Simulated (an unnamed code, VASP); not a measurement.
# PtS2: VASP beside the unnamed code

Contents of POSCAR:

```
PtS2
1.0
    3.5526240934      0.0000000000      0.0000000000
   -1.7763120467      3.0766627150      0.0000000000
    0.0000000000      0.0000000000      5.1228306371
Pt S
1 2
Direct
    0.0000000000      0.0000000000      0.0000000000
    0.3333333333      0.6666666667      0.2392542165
    0.6666666667      0.3333333333      0.7607457835
```

File INCAR.step1:

```
SYSTEM = PtS2
  PREC = Accurate
  ENCUT = 520
  EDIFF = 1E-5
  ISMEAR = 0
  SIGMA = 0.01
  LREAL = .False.
  LASPH = .True.
  NELM = 60
  ALGO = Normal
  ISIF = 2
  LWAVE = .True.
  NBANDS = 18
  GGA = PE
```

INCAR.step2

```
SYSTEM = PtS2
  PREC = Accurate
  ENCUT = 520
  EDIFF = 1E-6
  ISMEAR = 0
  SIGMA = 0.01
  LREAL = .False.
  LASPH = .True.
  NELM = 60
  ALGO = Normal
  ISIF = 2
  LWAVE = .False.
  LCHARG = .True.
  GGA = PE
  LHFCALC = .True.
  AEXX = 0.5
  HFSCREEN = 0.5
  PRECFOCK = Normal
  LELF = .True.
  LVHAR = .True.
  NBANDS = 18
  ISTART = 1
```

File KPOINTS:

```
regular mesh
0
Gamma
  6 6 2
  0 0 0
```

Input for the unnamed code:

```yaml
crystal:
  lattice:
    - [3.5526240934, 0.0, 0.0]
    - [-1.7763120467, 3.076662715, 0.0]
    - [0.0, 0.0, 5.1228306371]
  atoms:
    - { symbol: Pt, position: [0.0, 0.0, 0.0] }
    - { symbol: S, position: [0.3333333333, 0.6666666667, 0.2392542165] }
    - { symbol: S, position: [0.6666666667, 0.3333333333, 0.7607457835] }
kpoints:
  mp_grid: { grid: [6, 6, 2] }
hamiltonian:
  xc: { exchange: pbe, correlation: pbe, exx: { coeff: 0.5, omega: 0.5 } }
scf:
  occupations: { method: fixed }
  n_extra_bands: 4
output:
  forces: true
  stress: true
  eigenvalues: true
```

Alike in both runs: task single point; functional PBE-based screened hybrid with a share of 0.5 of exact exchange and HFSCREEN = 0.5; k mesh 6 × 6 × 2; no spin polarisation.

|  | VASP | unnamed code |
| --- | --- | --- |
| version | VASP 6.6.1 | unnamed code |
| potentials or method | VASP PAW PBE potentials, release 64 (Pt, S) | plane waves |
| plane-wave cutoff (eV) | 520 | 420 |
| occupations | gaussian, width 0.01 eV | fixed |
| valence electrons in the cell | 22 | 30 |

```tsv
	VASP	unnamed code	unnamed code less VASP
gap on the k mesh at the Fermi level (eV)	1.34	1.39	+0.048
pressure (GPa)	-3.1	-2.7	+0.40
traceless stress, the component that is largest in VASP (GPa)	1.59	1.52	-0.068
rms of the force components (eV/Å)	0.259	0.246	-0.0123
```

VASP's potentials were made for PBE, not for PBE-based screened hybrid. Atom by atom the forces differ by 0.012 eV/Å (rms over components). VASP's potentials hold 22 valence electrons a cell and the unnamed code's 30, so a difference there can come from the potentials and not from the codes. The unnamed code's warnings: stress exchange threshold loose, stress scf threshold loose.

The k mesh is coarse, so the values compare programs but aren't converged. Spin-orbit coupling is off throughout.

How long it took:

|  | VASP | unnamed code |
| --- | --- | --- |
| wall time | not given | 19 s |
| run on | 1 core | 4 threads |
| processor | virtual AMD Turin | Arm Neoverse N1 |
| launch command | `mpirun -np 1 vasp_std > vasp.out` | `dft run input.yaml --threads 4 --pin off --max-ram 3686MiB --backend cpu --events-out ev --progress --plain --runs-dir out` |

Each time is that of a single run on a shared host, so it is rough. A time includes anything else that the run computed. The unnamed code was a development build.
